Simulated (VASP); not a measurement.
# InP in VASP: further runs

Runs on InP. Level: LDA. Tasks: single point.

All numbers are computed with VASP 6.6.1; they aren't measurements. Logs are shortened: lines on timing, memory, paths and dates and some standing lists are left out, and cuts for length are marked.

## (1) The cell of the first run

The structure is tetragonal, space group I-4m2 (No. 119). The conventional cell has a = 4.121 Å, b = 4.121 Å, c = 5.798 Å, α = 90.00°, β = 90.00°, γ = 90.00°. Within 3.3 Å of In (site symmetry -4m2) lie 4 P at 2.52 Å. Within 3.3 Å of P (site symmetry -4m2) lie 4 In at 2.52 Å.

## (2) Single point, LDA (z stretched by -0.5 %, x and y held)

The input, INCAR:

```
SYSTEM = InP
ALGO = Normal
EDIFF = 1E-6
ENCUT = 500
GGA = CA
GGA_COMPAT = .False.
ISIF = 2
ISMEAR = 0
LASPH = .True.
LCHARG = .False.
LREAL = .False.
LWAVE = .False.
NBANDS = 16
NELM = 120
PREC = Accurate
SIGMA = 0.01
```

The input, KPOINTS:

```
k-points
0
Gamma
  8 8 8
  0 0 0
```

The input, POSCAR:

```
InP
1.0
    0.0000000000      2.9136593883      2.8990910914
    2.9136593883      0.0000000000      2.8990910914
    2.9136593883      2.9136593883      0.0000000000
In P
1 1
Direct
    0.0000000000      0.0000000000      0.0000000000
    0.7500000000      0.7500000000      0.7500000000
```

Potentials or basis: VASP PAW LDA potentials, release 64 (In_d, P).

Command:

```bash
$ cat potpaw_LDA.64/In_d/POTCAR potpaw_LDA.64/P/POTCAR > POTCAR
$ mpirun -np 1 vasp_std > vasp.out
```

OUTCAR:

```text
SYSTEM = InP
   EDIFF = 1E-6
   ENCUT = 500
   GGA = CA
   ISIF = 2
   ISMEAR = 0
   LASPH = .True.
   LREAL = .False.
   NELM = 120
   PREC = Accurate

 ion  position               nearest neighbor table
   1  0.000  0.000  0.000-   2 2.52   2 2.52   2 2.52   2 2.52
   2  0.750  0.750  0.750-   1 2.52   1 2.52   1 2.52   1 2.52

  LATTYP: Found a body centered tetragonal cell.
 ALAT       =     4.1205366231
 C/A-ratio  =     1.4071424946

  Lattice vectors:

 A1 = (   0.0000000000,  -2.9136593883,  -2.8990910914)
 A2 = (   0.0000000000,   2.9136593883,  -2.8990910914)
 A3 = (   2.9136593883,   0.0000000000,   2.8990910914)

Analysis of symmetry for initial positions (statically):
=====================================================================
 Subroutine PRICEL returns:
 Original cell was already a primitive cell.

 Routine SETGRP: Setting up the symmetry group for a
 body centered tetragonal supercell.

 Subroutine GETGRP returns: Found  8 space group operations
 (whereof  8 operations were pure point group operations)
 out of a pool of 16 trial point group operations.

The static configuration has the point symmetry D_2d.

Analysis of symmetry for dynamics (positions and initial velocities):
=====================================================================
 Subroutine PRICEL returns:
 Original cell was already a primitive cell.

 Routine SETGRP: Setting up the symmetry group for a
 body centered tetragonal supercell.

 Subroutine GETGRP returns: Found  8 space group operations
 (whereof  8 operations were pure point group operations)
 out of a pool of 16 trial point group operations.

The dynamic configuration has the point symmetry D_2d.

 Subroutine INISYM returns: Found  8 space group operations
 (whereof  8 operations are pure point group operations),
 and found     1 'primitive' translations

----------------------------------------------------------------------------------------

                                     Primitive cell

  volume of cell :      49.2232

  direct lattice vectors                    reciprocal lattice vectors
     0.000000000  2.913659388  2.899091091    -0.171605508  0.171605508  0.172467847
     2.913659388  0.000000000  2.899091091     0.171605508 -0.171605508  0.172467847
     2.913659388  2.913659388  0.000000000     0.171605508  0.171605508 -0.172467847

  length of vectors
     4.110248190  4.110248190  4.120536623     0.297728163  0.297728163  0.297728163

  position of ions in fractional coordinates (direct lattice)
     0.000000000  0.000000000  0.000000000
     0.750000000  0.750000000  0.750000000

  ion indices of the primitive-cell ions
   primitive index   ion index
                 1           1
                 2           2

----------------------------------------------------------------------------------------

 KPOINTS: k-points

Automatic generation of k-mesh.
 Grid dimensions read from file:
 generate k-points for:    8    8    8

 Generating k-lattice:

  Cartesian coordinates                     Fractional coordinates (reciprocal lattice)
    -0.021450689  0.021450689  0.021558481     0.125000000 -0.000000000  0.000000000
     0.021450689 -0.021450689  0.021558481    -0.000000000  0.125000000  0.000000000
     0.021450689  0.021450689 -0.021558481     0.000000000  0.000000000  0.125000000

  Length of vectors
     0.037216020  0.037216020  0.037216020

  Shift w.r.t. Gamma in fractional coordinates (k-lattice)
     0.000000000  0.000000000  0.000000000

 Subroutine IBZKPT returns following result:
 ===========================================

 Found     59 irreducible k-points:

 Following reciprocal coordinates:
            Coordinates               Weight
  0.000000  0.000000  0.000000      1.000000
  0.125000  0.000000  0.000000      8.000000
  0.250000  0.000000  0.000000      8.000000
  0.375000  0.000000  0.000000      8.000000
  0.500000  0.000000  0.000000      4.000000
  0.125000  0.125000  0.000000      2.000000
[... 16 lines left out ...]
  0.250000  0.000000  0.125000     16.000000
  0.375000 -0.000000  0.125000     16.000000
 [... further k-points ...]
   k-points           NKPTS =     59   k-points in BZ     NKDIM =     59   number of bands    NBANDS=     16
   number of dos      NEDOS =    301   number of ions     NIONS =      2
   total plane-waves  NPLWV =  27000
   dimension x,y,z NGX =    30 NGY =   30 NGZ =   30
   dimension x,y,z NGXF=    60 NGYF=   60 NGZF=   60
   ions per type =               1   1
   NGX,Y,Z   is equivalent  to a cutoff of  12.13, 12.13, 12.10 a.u.
   NGXF,Y,Z  is equivalent  to a cutoff of  24.27, 24.27, 24.21 a.u.
 SYSTEM =  InP
   PREC   = accura    normal or accurate (medium, high low for compatibility)
   ISTART =      0    job   : 0-new  1-cont  2-samecut
   ICHARG =      2    charge: 1-file 2-atom 10-const
   ISPIN  =      1    spin polarized calculation?
   LNONCOLLINEAR =      F non collinear calculations
   LSORBIT =      F    spin-orbit coupling
   LASPH  =      T    aspherical Exc in radial PAW
   ENCUT  =  500.0 eV  36.75 Ry    6.06 a.u.   7.49  7.49  7.51*2*pi/ulx,y,z
   NELM   =    120;   NELMIN=  2; NELMDL= -5     # of ELM steps
   EDIFF  = 0.1E-05   stopping-criterion for ELM
   LREAL  =      F    real-space projection
   EDIFFG = 0.1E-04   stopping-criterion for IOM
   NSW    =      0    number of steps for IOM
   IBRION =     -1    ionic relax: 0-MD 1-quasi-New 2-CG
   NFREE  =      0    steps in history (QN), initial steepest desc. (CG)
   ISIF   =      2    stress and relaxation
   ISYM   =      2    0-nonsym 1-usesym 2-fastsym
   POTIM  = 0.5000    time-step for ionic-motion
   TEBEG  =    0.0;   TEEND  =   0.0 temperature during run
   PSTRESS=    0.0 pullay stress
   NELECT =      18.0000    total number of electrons
   NUPDOWN=      -1.0000    fix difference up-down
   EMIN   =  10.00;   EMAX   =-10.00  energy-range for DOS
   EFERMI =   0.00;   METHOD = LEGACY
   ISMEAR =     0;   SIGMA  =   0.01  broadening in eV -4-tet -1-fermi 0-gaus
   EFERMI_NEDOS =   21; number of points for ismear=-14 and -15
   IALGO  =     38    algorithm
   IMIX   =      4    mixing-type and parameters
     AMIX     =   0.40;   BMIX     =  1.00
     AMIX_MAG =   1.60;   BMIX_MAG =  1.00
  volume/ion in A,a.u.               =      24.61       166.09
  Fermi-wavevector in a.u.,A,eV,Ry     =   1.170692  2.212286 18.647043  1.370519
  Thomas-Fermi vector in A             =   2.307146
   LORBIT       =      0    0 simple, 1 ext, 2 COOP (PROOUT), +10 PAW based schemes
   GGA     = CA    functional components
   LHFCALC =     F    Hartree Fock is set to
   AEXX    =    0.0000 exact exchange contribution
   IVDW    =     0    specifies the selected vdW correction
   LEPSILON=     F    determine dielectric tensor
   LRPA    =     F    only Hartree local field effects (RPA)
 non-spin polarized calculation
 Gauss-broadening in eV      SIGMA  =   0.01
  energy-cutoff  :      500.00
  volume of cell :       49.22
 maximum number of plane-waves:      1271
 NGX is ok and might be reduce to    30
   NGX = 15   NGY = 15   NGZ = 15

 number of electron      18.0000011 magnetization

 Free energy of the ion-electron system (eV)
  ---------------------------------------------------
  ext. energy  EPLUGINS =         0.00000000
  ---------------------------------------------------
  free energy    TOTEN  =        -9.67164195 eV

  energy without entropy =       -9.67164195  energy(sigma->0) =       -9.67164195

 E-fermi :   5.3315     XC(G=0):  -9.7071

 val. band max:        5.2751719781   @ k =   0.0000   0.0000   0.0000
 cond. band min:       5.8901052484   @ k =   0.0000   0.0000   0.0000
 fundamental gap:      0.6149332703
 Fermi energy:         5.3315335963

 k-point     1 :       0.0000    0.0000    0.0000
  band No.  band energies     occupation
      1      -8.9783      2.00000
      2      -8.9783      2.00000
      3      -8.9763      2.00000
      4      -8.8113      2.00000
      5      -8.8111      2.00000
      6      -6.4423      2.00000
[... 8 lines left out ...]
     15      14.7060      0.00000
     16      14.7844      0.00000

 k-point     2 :       0.1250    0.0000    0.0000
  band No.  band energies     occupation
      1      -8.9986      2.00000
      2      -8.9702      2.00000
      3      -8.9688      2.00000
      4      -8.8114      2.00000
      5      -8.8110      2.00000
      6      -6.2559      2.00000
[... 8 lines left out ...]
     15      14.0725      0.00000
     16      14.4492      0.00000

 k-point     3 :       0.2500    0.0000    0.0000
  band No.  band energies     occupation
      1      -9.0461      2.00000
      2      -8.9528      2.00000
      3      -8.9515      2.00000
      4      -8.8089      2.00000
      5      -8.8080      2.00000
      6      -5.7335      2.00000
[... 8 lines left out ...]
     15      13.8150      0.00000
     16      14.2032      0.00000

 k-point     4 :       0.3750    0.0000    0.0000
  band No.  band energies     occupation
      1      -9.0902      2.00000
      2      -8.9398      2.00000
      3      -8.9385      2.00000
      4      -8.8019      2.00000
      5      -8.8003      2.00000
      6      -5.0260      2.00000
[... 8 lines left out ...]
     15      14.7505      0.00000
     16      14.7640      0.00000
[... 324 lines left out ...]
 k-point    22 :       0.1250    0.0000    0.1250
  band No.  band energies     occupation
      1      -9.0142      2.00000
      2      -8.9622      2.00000
      3      -8.9605      2.00000
      4      -8.8179      2.00000
      5      -8.8057      2.00000
      6      -6.1953      2.00000
[... 8 lines left out ...]
     15      14.8734      0.00000
     16      14.9150      0.00000

 k-point    23 :       0.2500    0.0000    0.1250
  band No.  band energies     occupation
      1      -9.0521      2.00000
      2      -8.9468      2.00000
      3      -8.9429      2.00000
      4      -8.8227      2.00000
      5      -8.8003      2.00000
      6      -5.7857      2.00000
[... 8 lines left out ...]
     15      14.7397      0.00000
     16      15.5375      0.00000

 k-point    24 :       0.3750   -0.0000    0.1250
  band No.  band energies     occupation
      1      -9.0901      2.00000
      2      -8.9358      2.00000
      3      -8.9280      2.00000
      4      -8.8189      2.00000
      5      -8.7948      2.00000
      6      -5.1253      2.00000
[... 8 lines left out ...]
     15      15.1410      0.00000
     16      15.3385      0.00000

 [... further k-points ...]

------------------------ aborting loop because EDIFF is reached ----------------------------------------

  FORCE on cell =-STRESS in cart. coord.  units (eV):
  Direction    XX          YY          ZZ          XY          YZ          ZX
  --------------------------------------------------------------------------------------
  -------------------------------------------------------------------------------------
  Total        0.0870143      0.0870143      0.1537715      0.0000000      0.0000000      0.0000000
  in kB        2.8322524      2.8322524      5.0051497      0.0000000      0.0000000      0.0000000
  external PRESSURE =       3.5565515 kB  Pullay stress =       0.0000000 kB

 VOLUME and BASIS-vectors are now :
 -----------------------------------------------------------------------------
  energy-cutoff  :      500.00
  volume of cell :       49.22
      direct lattice vectors                 reciprocal lattice vectors
     0.000000000  2.913659388  2.899091091    -0.171605508  0.171605508  0.172467847
     2.913659388  0.000000000  2.899091091     0.171605508 -0.171605508  0.172467847
     2.913659388  2.913659388  0.000000000     0.171605508  0.171605508 -0.172467847

 POSITION                                       TOTAL-FORCE (eV/Angst)
 -----------------------------------------------------------------------------------
      0.00000      0.00000      0.00000         0.000000      0.000000      0.000000
      4.37049      4.37049      4.34864        -0.000000     -0.000000     -0.000000
 -----------------------------------------------------------------------------------
    total drift:                                0.000000      0.000000      0.000000

  FREE ENERGIE OF THE ION-ELECTRON SYSTEM (eV)
  ---------------------------------------------------
  free  energy   TOTEN  =        -9.6716419513 eV

  energy  without entropy=       -9.6716419513  energy(sigma->0) =       -9.67164195
```

Run time: 46 s. Hardware: 1 thread of Intel Xeon Platinum 8259CL at 2.50GHz (Skylake/Cascade Lake), shared host; peak memory 0.17 GiB.

What came out:

```
Free energy            : -9.6716 eV
Pressure               : 0.4 GPa
Band gap on the k mesh : 0.61 eV
```

Caveat: the cell differs from its parent crystal (z stretched by -0.5 %, x and y held); semilocal functionals underestimate gaps, and a narrow one can read as zero; spin-orbit coupling is left out, which moves the levels of the heavy elements.

## (3) Single point, LDA (z stretched by -0.5 %, x and y held)

The input, INCAR:

```
ALGO     = Normal         # electronic algorithm
EDIFF    = 1E-6           # SCF threshold, eV
ENCUT    = 500            # plane-wave cutoff, eV
GGA      = CA             # functional
GGA_COMPAT= False        
ISIF     = 2              # what is computed and relaxed
ISMEAR   = 0              # smearing method
LASPH    = True           # aspherical terms in the spheres
LCHARG   = False          # write CHGCAR
LREAL    = False          # projectors in reciprocal space
LWAVE    = False          # write WAVECAR
NBANDS   = 16             # bands
NELM     = 120            # most SCF steps
PREC     = Accurate       # precision mode
SIGMA    = 0.01           # smearing width, eV
```

The input, KPOINTS:

```
k-points
0
Gamma
  8 8 8
```

POSCAR is that of step 2.

Potentials or basis: VASP PAW LDA potentials, release 64 (In_d, P).

Command:

```bash
$ cat potpaw_LDA.64/In_d/POTCAR potpaw_LDA.64/P/POTCAR > POTCAR
$ mpirun -np 1 vasp_std > vasp.out
```

Wall time 44 s (1 thread of Intel Xeon Platinum 8259CL at 2.50GHz (Skylake/Cascade Lake), shared host); peak memory 0.17 GiB.

Results (log left out):

```
Free energy            : -9.6716 eV
Pressure               : 0.4 GPa
Band gap on the k mesh : 0.61 eV
```

Stress tensor (GPa, compression positive):
```
0.28 0.00 0.00
0.00 0.28 0.00
0.00 0.00 0.50
```

Levels at points of the mesh, in eV from the valence-band top:
| k point | band 7 | band 8 | band 9 | band 10 | band 11 | band 12 |
| --- | --- | --- | --- | --- | --- | --- |
| (0.00, 0.00, 0.00) | -0.02 | -0.02 | 0.00 | 0.61 | 3.94 | 3.95 |
| (0.50, 0.00, 0.00) | -5.97 | -1.06 | -1.02 | 1.36 | 4.67 | 4.71 |
| (0.50, 0.50, 0.00) | -5.95 | -2.47 | -2.47 | 1.52 | 2.08 | 9.15 |
| (0.50, 0.00, 0.50) | -5.99 | -2.44 | -2.44 | 1.55 | 2.12 | 9.10 |

Caveat: the cell differs from its parent crystal (z stretched by -0.5 %, x and y held); semilocal functionals underestimate gaps, and a narrow one can read as zero; spin-orbit coupling is left out, which moves the levels of the heavy elements.

## (4) Single point, LDA (z stretched by +0.5 %, x and y held)

The input, INCAR:

```
PREC = Accurate ; ENCUT = 500
EDIFF = 1E-6 ; ISMEAR = 0
SIGMA = 0.01 ; LREAL = F
LASPH = T ; NELM = 120
ALGO = Normal ; ISIF = 2
LWAVE = F ; LCHARG = F
GGA = CA ; NBANDS = 16
GGA_COMPAT = F
```

The input, KPOINTS:

```
regular mesh
0
Gamma
  8 8 8
```

The input, POSCAR:

```
InP
1.0
    0.0000000000      2.9136593883      2.9282276853
    2.9136593883      0.0000000000      2.9282276853
    2.9136593883      2.9136593883      0.0000000000
In P
1 1
Direct
    0.0000000000      0.0000000000      0.0000000000
    0.7500000000      0.7500000000      0.7500000000
```

Command:

```bash
$ cat potpaw_LDA.64/In_d/POTCAR potpaw_LDA.64/P/POTCAR > POTCAR
$ mpirun -np 1 vasp_std > vasp.out
```

It took 41 s on 1 thread of Intel Xeon Platinum 8259CL at 2.50GHz (Skylake/Cascade Lake), shared host; peak memory 0.17 GiB.

The run converged. Its results:

* Free energy: -9.6718 eV
* Pressure: -0.4 GPa
* Band gap on the k mesh: 0.57 eV

Stress tensor (GPa, compression positive):
```
-0.28  0.00  0.00
 0.00 -0.28  0.00
 0.00  0.00 -0.51
```

Levels at points of the mesh, in eV from the valence-band top:
```tsv
k point	band 5	band 6	band 7	band 8	band 9	band 10	band 11	band 12	band 13	band 14
(0.00, 0.00, 0.00)	-14.06	-11.64	-0.02	0.00	0.00	0.57	3.95	3.95	3.96	8.33
(0.50, 0.00, 0.00)	-14.05	-9.84	-5.90	-1.03	-1.00	1.35	4.68	4.71	6.91	9.28
(0.50, 0.50, 0.00)	-14.02	-9.17	-5.94	-2.39	-2.39	1.59	2.15	9.03	9.51	9.51
(0.50, 0.00, 0.50)	-14.02	-9.15	-5.91	-2.42	-2.42	1.56	2.10	9.08	9.49	9.52
```

Caveat: the cell differs from its parent crystal (z stretched by +0.5 %, x and y held); semilocal functionals underestimate gaps, and a narrow one can read as zero; spin-orbit coupling is left out, which moves the levels of the heavy elements.

(Part 1 of 2 ends here.)
